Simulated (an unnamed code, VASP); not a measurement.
SnTe2Pb: VASP beside the unnamed code

```
Pb Te Sn
1.0
     4.51197    0.00000    0.00000
     0.00000    4.51197    0.00000
     0.00000    0.00000   25.27790
Pb Te Sn
4 8 4
Direct
  0.00000 0.00000 0.00025
  0.50000 0.50000 0.12559
  0.00000 0.00000 0.25306
  0.50000 0.50000 0.37839
  0.50000 0.50000 0.99880
  0.00000 0.00000 0.12655
  0.50000 0.50000 0.25210
  0.00000 0.00000 0.37984
  0.50000 0.50000 0.50474
  0.00000 0.00000 0.62714
  0.50000 0.50000 0.75151
  0.00000 0.00000 0.87391
  0.00000 0.00000 0.50408
  0.50000 0.50000 0.62745
  0.00000 0.00000 0.75119
  0.50000 0.50000 0.87456
```

Alike in both runs: functional LDA; k mesh 6 × 6 × 1; occupations gaussian, width 0.03 eV; no spin polarisation.

The unnamed code relaxed the structure, and its values are those at the end. VASP's run is a single point on that final structure, the one shown.

|  | VASP | unnamed code |
| --- | --- | --- |
| version | VASP 6.6.1 | unnamed code |
| potentials or method | VASP PAW LDA potentials, release 64 (Pb_d, Te, Sn_d), cutoff 400 eV | scalar-relativistic, plane waves, PAW |
| valence electrons in the cell | 160 | 240 |

```tsv
	VASP	unnamed code	unnamed code less VASP
gap on the k mesh at the Fermi level (eV)	0.20	0.21	+0.013
least direct gap on the mesh (eV)	0.20	0.21	+0.013
```

The unnamed code warns that its potentials were made for another functional, while VASP's fit it. LDA's correlation is that of Perdew and Zunger in VASP and of Perdew and Wang (1992) in the unnamed code. VASP's potentials hold 160 valence electrons a cell and the unnamed code's 240, so a difference there can come from the potentials and not from the codes.

Spin-orbit coupling is off throughout.

Cost of the runs:

- unnamed code: 30 s of wall time on 4 threads of an Intel Xeon Platinum 8375C (Ice Lake), started by `dft run input.yaml --threads 4 --pin off --max-ram 12288MiB --backend cpu --events-out ev --progress --plain --runs-dir out`.

Each run was timed once on a shared host, so it is rough. The unnamed code's time covers its whole relaxation, of 3 steps. The unnamed code was a development build. These times show the scale of the cost.
